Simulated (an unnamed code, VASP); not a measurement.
## One calculation of BeZn3Te4, two programs

INCAR

```
SYSTEM = BeZn3Te4
  ALGO = Normal
  EDIFF = 1E-6
  ENCUT = 520
  GGA = PE
  ISIF = 2
  ISMEAR = 0
  LASPH = .True.
  LCHARG = .True.
  LELF = .True.
  LREAL = .False.
  LVHAR = .True.
  LWAVE = .False.
  NBANDS = 41
  NELM = 100
  PREC = Accurate
  SIGMA = 0.1
```

The input KPOINTS:

```
k-points
0
Gamma
  4 4 4
  0 0 0
```

POSCAR

```
BeZn3Te4
1.0
    6.0482720000      0.0000000000      0.0000000000
    0.0000000000      6.0482720000      0.0000000000
    0.0000000000      0.0000000000      6.0482720000
Be Zn Te
1 3 4
Direct
    0.5000000000      0.5000000000      0.5000000000
    0.0000000000      0.0000000000      0.5000000000
    0.0000000000      0.5000000000      0.0000000000
    0.5000000000      0.0000000000      0.0000000000
    0.2623040000      0.2623040000      0.2623040000
    0.2623040000      0.7376960000      0.7376960000
    0.7376960000      0.2623040000      0.7376960000
    0.7376960000      0.7376960000      0.2623040000
```

Input for the unnamed code:

```yaml
crystal:
  lattice:
    - [6.048272, 0.0, 0.0]
    - [0.0, 6.048272, 0.0]
    - [0.0, 0.0, 6.048272]
  atoms:
    - { symbol: Be, position: [0.5, 0.5, 0.5] }
    - { symbol: Zn, position: [0.0, 0.0, 0.5] }
    - { symbol: Zn, position: [0.0, 0.5, 0.0] }
    - { symbol: Zn, position: [0.5, 0.0, 0.0] }
    - { symbol: Te, position: [0.262304, 0.262304, 0.262304] }
    - { symbol: Te, position: [0.262304, 0.737696, 0.737696] }
    - { symbol: Te, position: [0.737696, 0.262304, 0.737696] }
    - { symbol: Te, position: [0.737696, 0.737696, 0.262304] }
basis:
  ecutwfc: 420
kpoints:
  mp_grid: { grid: [4, 4, 4] }
hamiltonian:
  xc: pbe
scf:
  occupations: { method: gaussian, width: 0.1 }
  lower_state_search: "off"
output:
  forces: true
  stress: true
  eigenvalues: true
```

Alike in both runs: task single point; functional PBE; k mesh 4 × 4 × 4; occupations gaussian, width 0.1 eV; no spin polarisation.

|  | VASP | unnamed code |
| --- | --- | --- |
| version | VASP 6.6.1 | unnamed code |
| potentials or method | VASP PAW PBE potentials, release 64 (Be, Zn, Te) | scalar-relativistic, plane waves, PAW |
| plane-wave cutoff (eV) | 520 | 420 |
| valence electrons in the cell | 62 | 102 |

VASP gave:

* gap on the k mesh at the Fermi level (eV): 1.62
* least direct gap on the mesh (eV): 1.62
* pressure (GPa): 0.1
* rms of the force components (eV/Å): 0.006

**Question.** What did the unnamed code give for the same quantities?

**Answer.** gap on the k mesh at the Fermi level (eV): 1.62; least direct gap on the mesh (eV): 1.62; pressure (GPa): 0.0; rms of the force components (eV/Å): 0.006.

Atom by atom the forces differ by 0.000 eV/Å (rms over components). With one functional, cell and mesh, what is left measures potentials, basis and numerics. VASP's potentials hold 62 valence electrons a cell and the unnamed code's 102, so a difference there can come from the potentials and not from the codes.

Neither program's run includes spin-orbit coupling.

Time and hardware:

- unnamed code: 2.9 s of wall time on 4 threads of an Intel Xeon 6975P-C (Granite Rapids), started by `dft run input.yaml --threads 4 --pin off --max-ram 8192MiB --backend cpu --events-out ev --progress --plain --runs-dir out`.

Each run was timed once on a shared host, so it is rough. A run may also have computed things that aren't shown. The unnamed code was a development build. These times show the scale of the cost.
